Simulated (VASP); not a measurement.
# Ti2H3 (P-6m2) in VASP: a series of runs

The runs below take Ti2H3 through relaxation of cell and atoms, single point, with PBE.

All numbers are computed with VASP 6.6.1; they aren't measurements. Logs are shortened: lines on timing, memory, paths and dates and some standing lists are left out, and cuts for length are marked.

### 1 The cell of the first run

Symmetry: P-6m2, No. 187, hexagonal system. The conventional cell has a = 3.017 Å, b = 3.017 Å, c = 5.406 Å, α = 90.00°, β = 90.00°, γ = 120.00°. Ti (site symmetry -6m2) has 6 H at 1.99 Å within 2.6 Å. Within 2.3 Å of Ti (site symmetry -6m2) lie 3 H at 1.74 Å. Within 2.3 Å of H (site symmetry 3m) lie 2 H at 1.73 to 1.94 Å and 3 Ti at 1.99 Å. H (site symmetry -6m2) has 2 H at 1.73 Å and 3 Ti at 1.74 Å within 2.3 Å.

The cell was generated, and may not be a known phase.

### 2 Relaxation of cell and atoms, PBE

INCAR reads:

```
SYSTEM = Ti2H3
PREC = Accurate
ENCUT = 500
EDIFF = 1E-7
ISMEAR = 0
SIGMA = 0.1
LREAL = .False.
LASPH = .True.
NELM = 120
ALGO = Normal
ISIF = 3
LWAVE = .False.
LCHARG = .False.
GGA = PE
IBRION = 2
NSW = 100
EDIFFG = -0.01
GGA_COMPAT = .False.
NELMIN = 4
```

KPOINTS reads:

```
regular mesh
0
Gamma
  12 12 8
  0 0 0
```

POSCAR reads:

```
Ti2H3
1.0
    3.0168319881      0.0000000000      0.0000000000
   -1.5084159941      2.6126531407      0.0000000000
    0.0000000000      0.0000000000      5.4055038229
Ti H
2 3
Direct
    0.6666666667      0.3333333333      0.0000000000
    0.3333333333      0.6666666667      0.5000000000
    0.0000000000      0.0000000000      0.8206851076
    0.0000000000      0.0000000000      0.1793148924
    0.0000000000      0.0000000000      0.5000000000
```

Potentials or basis: VASP PAW PBE potentials, release 64 (Ti_sv, H).

The run is started by

```bash
cat potpaw_PBE.64/Ti_sv/POTCAR potpaw_PBE.64/H/POTCAR > POTCAR
mpirun -np 1 vasp_std > vasp.out
```

OUTCAR:

```text
SYSTEM = Ti2H3
   PREC = Accurate
   ENCUT = 500
   EDIFF = 1E-7
   ISMEAR = 0
   LREAL = .False.
   LASPH = .True.
   NELM = 120
   ISIF = 3
   GGA = PE
   IBRION = 2
   NSW = 100
   EDIFFG = -0.01
   NELMIN = 4

 ion  position               nearest neighbor table
   1  0.667  0.333  0.000-
   2  0.333  0.667  0.500-   5 1.74   5 1.74   5 1.74
   3  0.000  0.000  0.821-
   4  0.000  0.000  0.179-
   5  0.000  0.000  0.500-   2 1.74   2 1.74   2 1.74

  LATTYP: Found a hexagonal cell.
 ALAT       =     3.0168319881
 C/A-ratio  =     1.7917815259

  Lattice vectors:

 A1 = (   3.0168319881,   0.0000000000,   0.0000000000)
 A2 = (  -1.5084159941,   2.6126531407,   0.0000000000)
 A3 = (   0.0000000000,   0.0000000000,   5.4055038229)

Analysis of symmetry for initial positions (statically):
=====================================================================
 Subroutine PRICEL returns:
 Original cell was already a primitive cell.

 Routine SETGRP: Setting up the symmetry group for a
 hexagonal supercell.

 Subroutine GETGRP returns: Found 12 space group operations
 (whereof 12 operations were pure point group operations)
 out of a pool of 24 trial point group operations.

The static configuration has the point symmetry D_3h.

Analysis of symmetry for dynamics (positions and initial velocities):
=====================================================================
 Subroutine PRICEL returns:
 Original cell was already a primitive cell.

 Routine SETGRP: Setting up the symmetry group for a
 hexagonal supercell.

 Subroutine GETGRP returns: Found 12 space group operations
 (whereof 12 operations were pure point group operations)
 out of a pool of 24 trial point group operations.

The dynamic configuration has the point symmetry D_3h.

 Subroutine INISYM returns: Found 12 space group operations
 (whereof 12 operations are pure point group operations),
 and found     1 'primitive' translations

----------------------------------------------------------------------------------------

                                     Primitive cell

  volume of cell :      42.6058

  direct lattice vectors                    reciprocal lattice vectors
[... 99 lines left out ...]
   ISIF   =      3    stress and relaxation
   ISYM   =      2    0-nonsym 1-usesym 2-fastsym
   POTIM  = 0.5000    time-step for ionic-motion
   TEBEG  =    0.0;   TEEND  =   0.0 temperature during run
   PSTRESS=    0.0 pullay stress
   NELECT =      27.0000    total number of electrons
   NUPDOWN=      -1.0000    fix difference up-down
   EMIN   =  10.00;   EMAX   =-10.00  energy-range for DOS
   EFERMI =   0.00;   METHOD = LEGACY
   ISMEAR =     0;   SIGMA  =   0.10  broadening in eV -4-tet -1-fermi 0-gaus
   EFERMI_NEDOS =   21; number of points for ismear=-14 and -15
   IALGO  =     38    algorithm
   IMIX   =      4    mixing-type and parameters
     AMIX     =   0.40;   BMIX     =  1.00
     AMIX_MAG =   1.60;   BMIX_MAG =  1.00
  volume/ion in A,a.u.               =       8.52        57.50
  Fermi-wavevector in a.u.,A,eV,Ry     =   1.406176  2.657288 26.903227  1.977331
  Thomas-Fermi vector in A             =   2.528563
   LORBIT       =      0    0 simple, 1 ext, 2 COOP (PROOUT), +10 PAW based schemes
   GGA     = PE    functional components
   LHFCALC =     F    Hartree Fock is set to
   AEXX    =    0.0000 exact exchange contribution
   IVDW    =     0    specifies the selected vdW correction
   LEPSILON=     F    determine dielectric tensor
   LRPA    =     F    only Hartree local field effects (RPA)
 conjugate gradient relaxation of ions
 non-spin polarized calculation
 Gauss-broadening in eV      SIGMA  =   0.10
  energy-cutoff  :      500.00
  volume of cell :       42.61
 maximum number of plane-waves:      1112
 NGX is ok and might be reduce to    24
   NGX = 11   NGY = 11   NGZ = 19

--------------------------------------- Ionic step        1  -------------------------------------------

 number of electron      27.0000010 magnetization

 Free energy of the ion-electron system (eV)
  ---------------------------------------------------
  ext. energy  EPLUGINS =         0.00000000
  ---------------------------------------------------
  free energy    TOTEN  =       -26.55835735 eV

  energy without entropy =      -26.54097090  energy(sigma->0) =      -26.54966412

------------------------ aborting loop because EDIFF is reached ----------------------------------------

  FORCE on cell =-STRESS in cart. coord.  units (eV):
  Direction    XX          YY          ZZ          XY          YZ          ZX
  --------------------------------------------------------------------------------------
  -------------------------------------------------------------------------------------
  Total       -0.0718328     -0.0718328     -0.1512492      0.0000000     -0.0000000      0.0000000
  in kB       -2.7012465     -2.7012465     -5.6876729      0.0000000     -0.0000000      0.0000000
  external PRESSURE =      -3.6967220 kB  Pullay stress =       0.0000000 kB
[... 221 lines left out ...]
--------------------------------------- Ionic step        7  -------------------------------------------

 number of electron      27.0000007 magnetization

 Free energy of the ion-electron system (eV)
  ---------------------------------------------------
  ext. energy  EPLUGINS =         0.00000000
  ---------------------------------------------------
  free energy    TOTEN  =       -26.55900620 eV

  energy without entropy =      -26.54170255  energy(sigma->0) =      -26.55035437

 E-fermi :   7.1722     XC(G=0): -11.4293

 val. band max:        7.1707786671   @ k =   0.3333   0.2500   0.0000
 cond. band min:       7.1817178127   @ k =   0.2500   0.1667   0.2500
 fundamental gap:      0.0109391456
 Fermi energy:         7.1722218416

 k-point     1 :       0.0000    0.0000    0.0000
  band No.  band energies     occupation
      1     -49.7373      2.00000
      2     -49.5083      2.00000
      3     -26.1690      2.00000
      4     -25.7856      2.00000
      5     -25.7230      2.00000
      6     -25.7230      2.00000
[... 457 lines left out ...]
      4     -26.0459      2.00000
      5     -25.8187      2.00000
      6     -25.7921      2.00000
[... 9 lines left out ...]
     16       8.7809      0.00000
     17       9.4012      0.00000

 [... further k-points ...]

------------------------ aborting loop because EDIFF is reached ----------------------------------------

  FORCE on cell =-STRESS in cart. coord.  units (eV):
  Direction    XX          YY          ZZ          XY          YZ          ZX
  --------------------------------------------------------------------------------------
  -------------------------------------------------------------------------------------
  Total       -0.0107644     -0.0107644      0.0262542      0.0000000     -0.0000000      0.0000000
  in kB       -0.4059326     -0.4059326      0.9900679      0.0000000     -0.0000000      0.0000000
  external PRESSURE =       0.0594009 kB  Pullay stress =       0.0000000 kB
[... 20 lines left out ...]
  FREE ENERGIE OF THE ION-ELECTRON SYSTEM (eV)
  ---------------------------------------------------
  free  energy   TOTEN  =       -26.5590061985 eV

  energy  without entropy=      -26.5417025460  energy(sigma->0) =      -26.55035437

 reached required accuracy - stopping structural energy minimisation
```

It took 4.3 min on 1 thread of Intel Xeon (Emerald Rapids), shared host; peak memory 0.21 GiB.

What came out:

* Free energy: -26.5590 eV
* Relaxed volume: 8.50 Å³/atom
* Relaxed cell: a = 3.017 Å, b = 3.017 Å, c = 5.389 Å, α = 90.00°, β = 90.00°, γ = 120.00°
* Space group after relaxing (to 0.1 Å): P-6m2 (No. 187)
* Energy gained by relaxing: 0.1 meV/atom
* Ionic steps: 7
* Pressure after relaxing: 0.0 GPa
* Largest force after relaxing: 0.007 eV/Å
* Band gap on the k mesh: zero (an odd number of electrons rules out a gap without spin polarisation)

Forces on the atoms (eV/Å):
```
Ti   0.000  0.000  0.000
Ti   0.000  0.000  0.000
H    0.000  0.000  0.007
H    0.000  0.000 -0.007
H    0.000  0.000  0.000
```

Step by step:
```csv
step,energy change (eV),largest force (eV/Å),pressure (GPa),volume (Å³)
1,0.0000,0.0447,-0.37,42.61
2,-0.0003,0.0314,0.00,42.48
3,-0.0004,0.0242,0.20,42.42
4,-0.0006,0.0179,0.12,42.44
5,-0.0006,0.0124,0.04,42.46
6,-0.0006,0.0118,0.04,42.46
7,-0.0006,0.0075,0.01,42.49
```

Final structure:
```cif
data_structure
_symmetry_space_group_name_H-M 'P 1'
_symmetry_Int_Tables_number 1
_cell_length_a 3.0172
_cell_length_b 3.0172
_cell_length_c 5.3889
_cell_angle_alpha 90.000
_cell_angle_beta 90.000
_cell_angle_gamma 120.000
_cell_volume 42.49
loop_
_atom_site_label
_atom_site_type_symbol
_atom_site_fract_x
_atom_site_fract_y
_atom_site_fract_z
_atom_site_occupancy
Ti1 Ti 0.66667 0.33333 0.00000 1
Ti2 Ti 0.33333 0.66667 0.50000 1
H1 H 0.00000 0.00000 0.82233 1
H2 H 0.00000 0.00000 0.17768 1
H3 H 0.00000 0.00000 0.50000 1
```

Caveat: an odd number of electrons without spin polarisation forces a metal; a magnetic or distorted state may lie lower.

(Continued in part 2 of 2.)

The gap in the log of VASP goes by the Fermi energy; the results here count the filled bands.